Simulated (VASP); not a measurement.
# Li4BrF3 (I4/mmm) in VASP: single point with PBE

Aim: the single point of Li4BrF3 with PBE.

All numbers are computed with VASP 6.6.1; they aren't measurements. Logs are shortened: lines on timing, memory, paths and dates and some standing lists are left out, and cuts for length are marked.

**1. The cell of the first run**

The structure is tetragonal, space group I4/mmm (No. 139). The conventional cell has a = 4.818 Å, b = 4.818 Å, c = 8.500 Å, α = 90.00°, β = 90.00°, γ = 90.00°. Within 2.8 Å of Li (site symmetry mmm) lie 4 F at 2.12 to 2.41 Å and 2 Br at 2.41 Å. Li (site symmetry 4mm) has 5 F at 1.82 to 2.43 Å and 1 Br at 2.43 Å within 2.5 Å. Br (site symmetry 4/mmm) has 6 Li at 2.41 to 2.43 Å and 12 F at 3.21 to 3.41 Å within 3.5 Å. Within 2.5 Å of F (site symmetry 4/mmm) lie 6 Li at 1.82 to 2.41 Å. Within 2.8 Å of F (site symmetry -4m2) lie 6 Li at 2.12 to 2.43 Å.

**2. Single point, PBE**

INCAR reads:

```
SYSTEM = Li4BrF3
ALGO = Normal ; EDIFF = 1E-6
ENCUT = 750 ; GGA = PE
GGA_COMPAT = .False. ; ISIF = 2
ISMEAR = 0 ; LASPH = .True.
LCHARG = .True. ; LELF = .True.
LREAL = .False. ; LVHAR = .True.
LWAVE = .False. ; NBANDS = 30
NELM = 120 ; PREC = Accurate
SIGMA = 0.15
```

KPOINTS reads:

```
k-points
0
Gamma
  4 4 4
  0 0 0
```

POSCAR reads:

```
Li4BrF3
1.0
   -2.4088721542      2.4088721542      4.2498327218
    2.4088721542     -2.4088721542      4.2498327218
    2.4088721542      2.4088721542     -4.2498327218
Li Br F
4 1 3
Direct
    0.5000000000      0.0000000000      0.5000000000
    0.0000000000      0.5000000000      0.5000000000
    0.7135476972      0.7135476972      0.0000000000
    0.2864523028      0.2864523028      0.0000000000
    0.0000000000      0.0000000000      0.0000000000
    0.5000000000      0.5000000000      0.0000000000
    0.2500000000      0.7500000000      0.5000000000
    0.7500000000      0.2500000000      0.5000000000
```

Potentials or basis: VASP PAW PBE potentials, release 64 (Li_sv, Br, F).

The run is started by

```sh
cat potpaw_PBE.64/Li_sv/POTCAR potpaw_PBE.64/Br/POTCAR potpaw_PBE.64/F/POTCAR > POTCAR
mpirun -np 1 vasp_std > vasp.out
```

OUTCAR:

```text
SYSTEM = Li4BrF3
   EDIFF = 1E-6
   ENCUT = 750
   GGA = PE
   ISIF = 2
   ISMEAR = 0
   LASPH = .True.
   LREAL = .False.
   NELM = 120
   PREC = Accurate

 ion  position               nearest neighbor table
   1  0.500  0.000  0.500-   7 2.12   8 2.12   5 2.41   5 2.41
   2  0.000  0.500  0.500-   7 2.12   8 2.12   5 2.41   5 2.41
   3  0.714  0.714  0.000-   6 1.82   5 2.43
   4  0.286  0.286  0.000-   6 1.82   5 2.43
   5  0.000  0.000  0.000-   1 2.41   2 2.41   2 2.41   1 2.41   3 2.43   4 2.43
   6  0.500  0.500  0.000-   3 1.82   4 1.82
   7  0.250  0.750  0.500-   1 2.12   2 2.12
   8  0.750  0.250  0.500-   1 2.12   2 2.12

  LATTYP: Found a body centered tetragonal cell.
 ALAT       =     4.8177443084
 C/A-ratio  =     1.7642417072

  Lattice vectors:

 A1 = (  -2.4088721542,   2.4088721542,   4.2498327218)
 A2 = (   2.4088721542,  -2.4088721542,   4.2498327218)
 A3 = (   2.4088721542,   2.4088721542,  -4.2498327218)

Analysis of symmetry for initial positions (statically):
=====================================================================
 Subroutine PRICEL returns:
 Original cell was already a primitive cell.

 Routine SETGRP: Setting up the symmetry group for a
 body centered tetragonal supercell.

 Subroutine GETGRP returns: Found 16 space group operations
 (whereof 16 operations were pure point group operations)
 out of a pool of 16 trial point group operations.

The static configuration has the point symmetry D_4h.

Analysis of symmetry for dynamics (positions and initial velocities):
=====================================================================
 Subroutine PRICEL returns:
 Original cell was already a primitive cell.

 Routine SETGRP: Setting up the symmetry group for a
 body centered tetragonal supercell.

 Subroutine GETGRP returns: Found 16 space group operations
 (whereof 16 operations were pure point group operations)
 out of a pool of 16 trial point group operations.

The dynamic configuration has the point symmetry D_4h.

 Subroutine INISYM returns: Found 16 space group operations
 (whereof 16 operations are pure point group operations),
 and found     1 'primitive' translations

----------------------------------------------------------------------------------------

                                     Primitive cell

  volume of cell :      98.6414

  direct lattice vectors                    reciprocal lattice vectors
    -2.408872154  2.408872154  4.249832722     0.000000000  0.207566018  0.117651690
     2.408872154 -2.408872154  4.249832722     0.207566018  0.000000000  0.117651690
     2.408872154  2.408872154 -4.249832722     0.207566018  0.207566018  0.000000000

  length of vectors
     5.446687826  5.446687826  5.446687826     0.238590804  0.238590804  0.293542677

  position of ions in fractional coordinates (direct lattice)
     0.500000000  0.000000000  0.500000000
     0.000000000  0.500000000  0.500000000
     0.713547697  0.713547697  0.000000000
     0.286452303  0.286452303  0.000000000
     0.000000000  0.000000000  0.000000000
     0.500000000  0.500000000  0.000000000
     0.250000000  0.750000000  0.500000000
     0.750000000  0.250000000  0.500000000

  ion indices of the primitive-cell ions
   primitive index   ion index
                 1           1
                 2           2
                 3           3
                 4           4
                 5           5
                 6           6
                 7           7
                 8           8

----------------------------------------------------------------------------------------

 KPOINTS: k-points

Automatic generation of k-mesh.
 Grid dimensions read from file:
 generate k-points for:    4    4    4

 Generating k-lattice:

  Cartesian coordinates                     Fractional coordinates (reciprocal lattice)
     0.000000000  0.051891504  0.029412922     0.250000000  0.000000000  0.000000000
     0.051891504  0.000000000  0.029412922     0.000000000  0.250000000  0.000000000
     0.051891504  0.051891504  0.000000000     0.000000000  0.000000000  0.250000000

  Length of vectors
     0.059647701  0.059647701  0.073385669

  Shift w.r.t. Gamma in fractional coordinates (k-lattice)
     0.000000000  0.000000000  0.000000000

 Subroutine IBZKPT returns following result:
 ===========================================

 Found     13 irreducible k-points:

 Following reciprocal coordinates:
            Coordinates               Weight
  0.000000  0.000000  0.000000      1.000000
  0.250000  0.000000  0.000000      8.000000
  0.500000  0.000000  0.000000      4.000000
  0.250000  0.250000  0.000000      8.000000
  0.500000  0.250000  0.000000     16.000000
 -0.250000  0.250000  0.000000      4.000000
  0.500000  0.500000  0.000000      2.000000
  0.250000  0.250000  0.250000      2.000000
 -0.250000  0.250000  0.250000      4.000000
  0.500000  0.500000  0.250000      4.000000
 -0.250000  0.500000  0.250000      8.000000
 -0.250000 -0.250000  0.250000      2.000000
  0.500000  0.500000  0.500000      1.000000
   k-points           NKPTS =     13   k-points in BZ     NKDIM =     13   number of bands    NBANDS=     30
   number of dos      NEDOS =    301   number of ions     NIONS =      8
   total plane-waves  NPLWV = 125000
   dimension x,y,z NGX =    50 NGY =   50 NGZ =   50
   dimension x,y,z NGXF=   100 NGYF=  100 NGZF=  100
   ions per type =               4   1   3
   NGX,Y,Z   is equivalent  to a cutoff of  15.26, 15.26, 15.26 a.u.
   NGXF,Y,Z  is equivalent  to a cutoff of  30.52, 30.52, 30.52 a.u.
 SYSTEM =  Li4BrF3
   PREC   = accura    normal or accurate (medium, high low for compatibility)
   ISTART =      0    job   : 0-new  1-cont  2-samecut
   ICHARG =      2    charge: 1-file 2-atom 10-const
   ISPIN  =      1    spin polarized calculation?
   LNONCOLLINEAR =      F non collinear calculations
   LSORBIT =      F    spin-orbit coupling
   LASPH  =      T    aspherical Exc in radial PAW
   ENCUT  =  750.0 eV  55.12 Ry    7.42 a.u.  12.16 12.16 12.16*2*pi/ulx,y,z
   NELM   =    120;   NELMIN=  2; NELMDL= -5     # of ELM steps
   EDIFF  = 0.1E-05   stopping-criterion for ELM
   LREAL  =      F    real-space projection
   EDIFFG = 0.1E-04   stopping-criterion for IOM
   NSW    =      0    number of steps for IOM
   IBRION =     -1    ionic relax: 0-MD 1-quasi-New 2-CG
   NFREE  =      0    steps in history (QN), initial steepest desc. (CG)
   ISIF   =      2    stress and relaxation
   ISYM   =      2    0-nonsym 1-usesym 2-fastsym
   POTIM  = 0.5000    time-step for ionic-motion
   TEBEG  =    0.0;   TEEND  =   0.0 temperature during run
   PSTRESS=    0.0 pullay stress
   NELECT =      40.0000    total number of electrons
   NUPDOWN=      -1.0000    fix difference up-down
   EMIN   =  10.00;   EMAX   =-10.00  energy-range for DOS
   EFERMI =   0.00;   METHOD = LEGACY
   ISMEAR =     0;   SIGMA  =   0.15  broadening in eV -4-tet -1-fermi 0-gaus
   EFERMI_NEDOS =   21; number of points for ismear=-14 and -15
   IALGO  =     38    algorithm
   IMIX   =      4    mixing-type and parameters
     AMIX     =   0.40;   BMIX     =  1.00
     AMIX_MAG =   1.60;   BMIX_MAG =  1.00
  volume/ion in A,a.u.               =      12.33        83.21
  Fermi-wavevector in a.u.,A,eV,Ry     =   1.211737  2.289851 19.977525  1.468307
  Thomas-Fermi vector in A             =   2.347243
   LORBIT       =      0    0 simple, 1 ext, 2 COOP (PROOUT), +10 PAW based schemes
   GGA     = PE    functional components
   LHFCALC =     F    Hartree Fock is set to
   AEXX    =    0.0000 exact exchange contribution
   IVDW    =     0    specifies the selected vdW correction
   LEPSILON=     F    determine dielectric tensor
   LRPA    =     F    only Hartree local field effects (RPA)
 non-spin polarized calculation
 Gauss-broadening in eV      SIGMA  =   0.15
  energy-cutoff  :      750.00
  volume of cell :       98.64
 maximum number of plane-waves:      4617
 NGX is ok and might be reduce to    50

 number of electron      40.0000000 magnetization

 Free energy of the ion-electron system (eV)
  ---------------------------------------------------
  ext. energy  EPLUGINS =         0.00000000
  ---------------------------------------------------
  free energy    TOTEN  =       -34.02385022 eV

  energy without entropy =      -34.02385022  energy(sigma->0) =      -34.02385022

 E-fermi :   0.1323     XC(G=0):  -8.8625

 val. band max:       -0.6338872978   @ k =   0.5000   0.5000   0.0000
 cond. band min:       5.6341309307   @ k =   0.0000   0.0000   0.0000
 fundamental gap:      6.2680182285
 Fermi energy:         0.1323285476

 k-point     1 :       0.0000    0.0000    0.0000
  band No.  band energies     occupation
      1     -43.5003      2.00000
      2     -43.4945      2.00000
      3     -43.3833      2.00000
      4     -43.3792      2.00000
      5     -21.2388      2.00000
      6     -20.2504      2.00000
[... 22 lines left out ...]
     29      12.0827      0.00000
     30      12.3131      0.00000

 k-point     2 :       0.2500    0.0000    0.0000
  band No.  band energies     occupation
      1     -43.4993      2.00000
      2     -43.4952      2.00000
      3     -43.3830      2.00000
      4     -43.3797      2.00000
      5     -21.2367      2.00000
      6     -20.2416      2.00000
[... 22 lines left out ...]
     29      12.6358      0.00000
     30      13.3717      0.00000

 k-point     3 :       0.5000    0.0000    0.0000
  band No.  band energies     occupation
      1     -43.4972      2.00000
      2     -43.4969      2.00000
      3     -43.3824      2.00000
      4     -43.3805      2.00000
      5     -21.2346      2.00000
      6     -20.2177      2.00000
[... 319 lines left out ...]
     29      11.8254      0.00000
     30      13.5934      0.00000

 k-point    13 :       0.5000    0.5000    0.5000
  band No.  band energies     occupation
      1     -43.4993      2.00000
      2     -43.4948      2.00000
      3     -43.3820      2.00000
      4     -43.3810      2.00000
      5     -21.2312      2.00000
      6     -20.2697      2.00000
[... 22 lines left out ...]
     29      10.9723      0.00000
     30      13.2095      0.00000

------------------------ aborting loop because EDIFF is reached ----------------------------------------

  FORCE on cell =-STRESS in cart. coord.  units (eV):
  Direction    XX          YY          ZZ          XY          YZ          ZX
  --------------------------------------------------------------------------------------
  -------------------------------------------------------------------------------------
  Total       -0.2204386     -0.2204386     -0.3326659      0.0000000      0.0000000      0.0000000
  in kB       -3.5804607     -3.5804607     -5.4033059      0.0000000      0.0000000      0.0000000
  external PRESSURE =      -4.1880758 kB  Pullay stress =       0.0000000 kB

 VOLUME and BASIS-vectors are now :
 -----------------------------------------------------------------------------
  energy-cutoff  :      750.00
  volume of cell :       98.64
      direct lattice vectors                 reciprocal lattice vectors
    -2.408872154  2.408872154  4.249832722     0.000000000  0.207566018  0.117651690
     2.408872154 -2.408872154  4.249832722     0.207566018  0.000000000  0.117651690
     2.408872154  2.408872154 -4.249832722     0.207566018  0.207566018  0.000000000

 POSITION                                       TOTAL-FORCE (eV/Angst)
 -----------------------------------------------------------------------------------
      0.00000      2.40887      0.00000         0.000000      0.000000      0.000000
      2.40887      0.00000      0.00000         0.000000      0.000000      0.000000
      0.00000      0.00000      6.06492         0.000000      0.000000      0.013787
      0.00000      0.00000      2.43475        -0.000000     -0.000000     -0.013787
      0.00000      0.00000      0.00000         0.000000      0.000000     -0.000000
      0.00000      0.00000      4.24983         0.000000      0.000000      0.000000
      2.40887      0.00000      2.12492         0.000000      0.000000      0.000000
      0.00000      2.40887      2.12492         0.000000      0.000000     -0.000000
 -----------------------------------------------------------------------------------
    total drift:                               -0.000000      0.000000     -0.000000

  FREE ENERGIE OF THE ION-ELECTRON SYSTEM (eV)
  ---------------------------------------------------
  free  energy   TOTEN  =       -34.0238502222 eV

  energy  without entropy=      -34.0238502222  energy(sigma->0) =      -34.02385022
```

Run time: 2.9 min. Hardware: 1 thread of Intel Xeon (Emerald Rapids), shared host; peak memory 0.37 GiB.

Results:

```yaml
Free_energy: -34.0239 eV
Pressure: -0.4 GPa
Largest_force: 0.014 eV/Å
Band_gap_on_the_k_mesh: 6.27 eV (least direct gap 6.45 eV)
```

Forces in eV/Å, atoms in the order of the input:
```
Li   0.000  0.000  0.000
Li   0.000  0.000  0.000
Li   0.000  0.000  0.014
Li   0.000  0.000 -0.014
Br   0.000  0.000  0.000
F    0.000  0.000  0.000
F    0.000  0.000  0.000
F    0.000  0.000  0.000
```

Stress tensor (GPa, compression positive):
```
-0.36  0.00  0.00
 0.00 -0.36  0.00
 0.00  0.00 -0.54
```

Levels at points of the mesh, in eV from the valence-band top:
```csv
k point,band 18,band 19,band 20,band 21,band 22,band 23
"(0.00, 0.00, 0.00)",-0.33,-0.33,-0.19,6.27,9.69,9.79
"(0.50, 0.00, 0.00)",-0.49,-0.44,-0.12,7.90,8.91,9.38
"(0.50, 0.50, 0.00)",-0.57,0.00,0.00,7.06,7.10,9.53
"(0.50, 0.50, 0.50)",-0.95,-0.33,-0.33,8.47,9.19,10.00
```
